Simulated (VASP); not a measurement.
# Ir (P6_3/mmc) in VASP: vibrations by perturbation theory with LDA

Aim: the vibrations by perturbation theory of Ir with LDA.

Program: VASP 6.6.1. These are calculated values, not measurements. Logs are shortened: lines on timing, memory, paths and dates and some standing lists are left out, and cuts for length are marked.

**1. The cell of the first run**

The structure is hexagonal, space group P6_3/mmc (No. 194). The conventional cell has a = 2.696 Å, b = 2.696 Å, c = 4.371 Å, α = 90.00°, β = 90.00°, γ = 120.00°. Ir (site symmetry -6m2) has 12 Ir at 2.68 to 2.70 Å within 3.5 Å.

This isn't the form of Ir at room conditions, which is fcc.

**2. Vibrations by perturbation theory, LDA**

File INCAR:

```
PREC = Accurate ; ENCUT = 500
EDIFF = 1E-8 ; ISMEAR = -1
SIGMA = 0.15 ; LREAL = F
LASPH = T ; NELM = 120
ALGO = Normal ; ISIF = 2
LWAVE = F ; LCHARG = F
IBRION = 8 ; NSW = 1
GGA_COMPAT = F
```

File KPOINTS:

```
regular mesh
0
Gamma
  18 18 10
```

File POSCAR:

```
Ir
1.0
    2.6961262787      0.0000000000      0.0000000000
   -1.3480631394      2.3349138492      0.0000000000
    0.0000000000      0.0000000000      4.3708789315
Ir
2
Direct
    0.6666666667      0.3333333333      0.7500000000
    0.3333333333      0.6666666667      0.2500000000
```

Potentials or basis: VASP PAW LDA potentials, release 64 (Ir).

The run is started by

```
cat potpaw_LDA.64/Ir/POTCAR > POTCAR
mpirun -np 1 vasp_std > vasp.out
```

OUTCAR:

```text
PREC = Accurate
   ENCUT = 500
   EDIFF = 1E-8
   ISMEAR = -1
   LREAL = F
   LASPH = T
   NELM = 120
   ISIF = 2
   IBRION = 8
   NSW = 1

 ion  position               nearest neighbor table
   1  0.667  0.333  0.750-   2 2.68   2 2.68   2 2.68   2 2.68   2 2.68   2 2.68
   2  0.333  0.667  0.250-   1 2.68   1 2.68   1 2.68   1 2.68   1 2.68   1 2.68

  LATTYP: Found a hexagonal cell.
 ALAT       =     2.6961262787
 C/A-ratio  =     1.6211699600

  Lattice vectors:

 A1 = (   2.6961262787,   0.0000000000,   0.0000000000)
 A2 = (  -1.3480631394,   2.3349138492,   0.0000000000)
 A3 = (   0.0000000000,   0.0000000000,   4.3708789315)

Analysis of symmetry for initial positions (statically):
=====================================================================
 Subroutine PRICEL returns:
 Original cell was already a primitive cell.

 Routine SETGRP: Setting up the symmetry group for a
 hexagonal supercell.

 Subroutine GETGRP returns: Found 24 space group operations
 (whereof 12 operations were pure point group operations)
 out of a pool of 24 trial point group operations.

The static configuration has the point symmetry D_3d.
 The point group associated with its full space group is D_6h.

Analysis of symmetry for dynamics (positions and initial velocities):
=====================================================================
 Subroutine PRICEL returns:
 Original cell was already a primitive cell.

 Routine SETGRP: Setting up the symmetry group for a
 hexagonal supercell.

 Subroutine GETGRP returns: Found 24 space group operations
 (whereof 12 operations were pure point group operations)
 out of a pool of 24 trial point group operations.

The dynamic configuration has the point symmetry D_3d.
 The point group associated with its full space group is D_6h.

 Subroutine INISYM returns: Found 24 space group operations
 (whereof 12 operations are pure point group operations),
 and found     1 'primitive' translations

[... 551 lines left out ...]
      direct lattice vectors                 reciprocal lattice vectors
     2.696126279  0.000000000  0.000000000     0.370902508  0.214140663  0.000000000
    -1.348063139  2.334913849  0.000000000     0.000000000  0.428281326  0.000000000
     0.000000000  0.000000000  4.370878932     0.000000000  0.000000000  0.228786936

 POSITION                                       TOTAL-FORCE (eV/Angst)
 -----------------------------------------------------------------------------------
      1.34806      0.77830      3.27816        -0.000000      0.000000      0.000000
     -0.00000      1.55661      1.09272         0.000000     -0.000000      0.000000
 -----------------------------------------------------------------------------------
    total drift:                               -0.000000      0.000000     -0.000000

  FREE ENERGIE OF THE ION-ELECTRON SYSTEM (eV)
  ---------------------------------------------------
  free  energy   TOTEN  =       -20.5684744265 eV

  energy  without entropy=      -20.4039944521  energy(sigma->0) =      -20.48623444

[... ionic steps 2 to 3 ...]

--------------------------------------- Ionic step        4  -------------------------------------------

------------------------ aborting loop because EDIFF is reached ----------------------------------------

[... ionic steps 5 to 5 ...]

--------------------------------------- Ionic step        6  -------------------------------------------

 Free energy of the ion-electron system (eV)
  ---------------------------------------------------
  ---------------------------------------------------
  free energy    TOTEN  =        -0.21612418 eV

  energy without entropy =       -0.21612418

------------------------ aborting loop because EDIFF is reached ----------------------------------------

 INTERNAL STRAIN TENSOR  FOR ION    1  DIRECTION 3   (eV/Angst):
 -----------------------------------------------------------------------------
     0.06498 -0.00000 -0.00000
    -0.00000  0.06498 -0.00000
     0.00000  0.00000 -0.11991

 INTERNAL STRAIN TENSOR FOR ION    2 for displacements in x,y,z  (eV/Angst):
          X           Y           Z          XY          YZ          ZX
  --------------------------------------------------------------------------------
  x     0.00000    -0.00000     0.00000    -1.86827     0.00000     0.00000
  y    -1.86827     1.86827     0.00000    -0.00000     0.00000     0.00000
  z    -0.00000     0.00000     0.00000    -0.00000     0.00000    -0.00000

 SECOND DERIVATIVES (NOT SYMMETRIZED)
 ------------------------------------
               1X          1Y          1Z          2X          2Y          2Z
  1X    -5.739826    0.000000    0.000000    5.739826   -0.000000    0.000000
  1Y     0.000000   -5.739826    0.000000   -0.000000    5.739826    0.000000
  1Z     0.000000    0.000000  -16.480591    0.000000    0.000000   16.480591
  2X     5.739826   -0.000000    0.000000   -5.739826    0.000000    0.000000
  2Y    -0.000000    5.739826    0.000000    0.000000   -5.739826    0.000000
  2Z     0.000000    0.000000   16.480591    0.000000    0.000000  -16.480591

 Eigenvectors and eigenvalues of the dynamical matrix
 ----------------------------------------------------

   1 f  =    6.473704 THz    40.675480 2PiTHz  215.939514 cm-1    26.773076 meV
             X         Y         Z           dx          dy          dz
      1.348063  0.778305  3.278159     0.000000    0.000000    0.707107
     -0.000000  1.556609  1.092720     0.000000   -0.000000   -0.707107
[... 16 lines left out ...]
   5 f  =    0.000000 THz     0.000000 2PiTHz    0.000001 cm-1     0.000000 meV
             X         Y         Z           dx          dy          dz
      1.348063  0.778305  3.278159     0.000003    0.598908   -0.375911
     -0.000000  1.556609  1.092720     0.000003    0.598908   -0.375911

   6 f/i=    0.000000 THz     0.000000 2PiTHz    0.000002 cm-1     0.000000 meV
             X         Y         Z           dx          dy          dz
      1.348063  0.778305  3.278159     0.000000    0.375911    0.598908
     -0.000000  1.556609  1.092720     0.000000    0.375911    0.598908

--------------------------------------------------------------------------------------------------------

 ELASTIC MODULI CONTR FROM IONIC RELAXATION (kBar)
 Direction    XX          YY          ZZ          XY          YZ          ZX
 --------------------------------------------------------------------------------
 XX         -35.4087     35.4087     -0.0000      0.0000      0.0000     -0.0000
 YY          35.4087    -35.4087      0.0000      0.0000     -0.0000      0.0000
 ZZ          -0.0000     -0.0000     -0.0000      0.0000      0.0000      0.0000
 XY           0.0000      0.0000      0.0000    -35.4087      0.0000     -0.0000
 YZ           0.0000     -0.0000      0.0000      0.0000     -0.0000      0.0000
 ZX          -0.0000      0.0000      0.0000     -0.0000      0.0000     -0.0000
 --------------------------------------------------------------------------------
```

stdout:

```text
POSCAR found type information on POSCAR Ir
 POSCAR found :  1 types and       2 ions
 scaLAPACK will be used
 LDA part: xc-table for (Slater(with rela. corr.)+CA(PZ))
 , standard interpolation
 POSCAR, INCAR and KPOINTS ok, starting setup
 FFT: planning ... GRIDC
 FFT: planning ... GRID_SOFT
 FFT: planning ... GRID
 WAVECAR not read
 entering main loop
 Linear response reoptimize wavefunctions to high precision
 Linear response DOF=           2
 Linear response progress:
 first order change of Fermi-energy  -0.12455E-04
 force on displaced ion       1 direction 1 :  -5.740   0.001   0.000
 Linear response progress:
 first order change of Fermi-energy   0.20526E-03
 force on displaced ion       1 direction 3 :   0.000  -0.000 -16.481
 Linear response finished
```

Run time: 10 min. Hardware: 1 thread of Oxide Virtual Turin-like, shared host; peak memory 0.68 GiB.

Results:

* Highest phonon frequency at Γ: 216 cm⁻¹

Phonon frequencies in cm⁻¹ (negative: imaginary):
```
              q point        frequencies
(0.000, 0.000, 0.000)  0 0 0 127 127 216
```

Caveat: the cell stands under pressure or tension, which shifts response properties; spin-orbit coupling is left out, which moves the levels of the heavy elements.
